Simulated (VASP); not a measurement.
Write the native input for VASP 6.6.1 that does the following.

```yaml
Task: single point
Functional: PBEsol
Potentials_or_basis: VASP PAW PBE potentials, release 64 (Na_pv)
Cutoff: 500 eV
k_mesh: 22 × 22 × 22
Occupations: gaussian, width 0.1 eV
Spin: no spin polarisation
Dipole_correction: no
Further_INCAR_settings: ALGO = Normal; EDIFF = 1e-06; NBANDS = 10
```

The structure of Na lies in POSCAR:

```
Na
1.0
    0.0000000000      1.6030001685      1.6030001685
    1.6030001685      0.0000000000      1.6030001685
    1.6030001685      1.6030001685      0.0000000000
Na
1
Direct
    0.0000000000      0.0000000000      0.0000000000
```

This isn't the form of Na at room conditions, which is bcc.

These files were run (other wordings do the same):

INCAR

```
PREC = Accurate ; ENCUT = 500
EDIFF = 1E-6 ; ISMEAR = 0
SIGMA = 0.1 ; LREAL = False
LASPH = True ; NELM = 120
ALGO = Normal ; ISIF = 2
LWAVE = False ; LCHARG = False
GGA = PS ; NBANDS = 10
GGA_COMPAT = False
```

KPOINTS

```
Automatic mesh
0
Gamma
  22 22 22
```

Potentials or basis: VASP PAW PBE potentials, release 64 (Na_pv).

Run with:

```sh
$ cat potpaw_PBE.64/Na_pv/POTCAR > POTCAR
$ mpirun -np 1 vasp_std > vasp.out
```

It gave:

| Quantity | Value |
| --- | --- |
| Pressure | 201.7 GPa |
| Band gap on the k mesh | zero (an odd number of electrons rules out a gap without spin polarisation) |

Caveat: the cell stands under pressure; the PAW data sets were made with another functional, which shifts forces and pressure a little.

It took 23 s on 1 thread of Intel(R) Xeon(R) Processor (Emerald Rapids), on a shared host, peak memory 0.13 GiB.
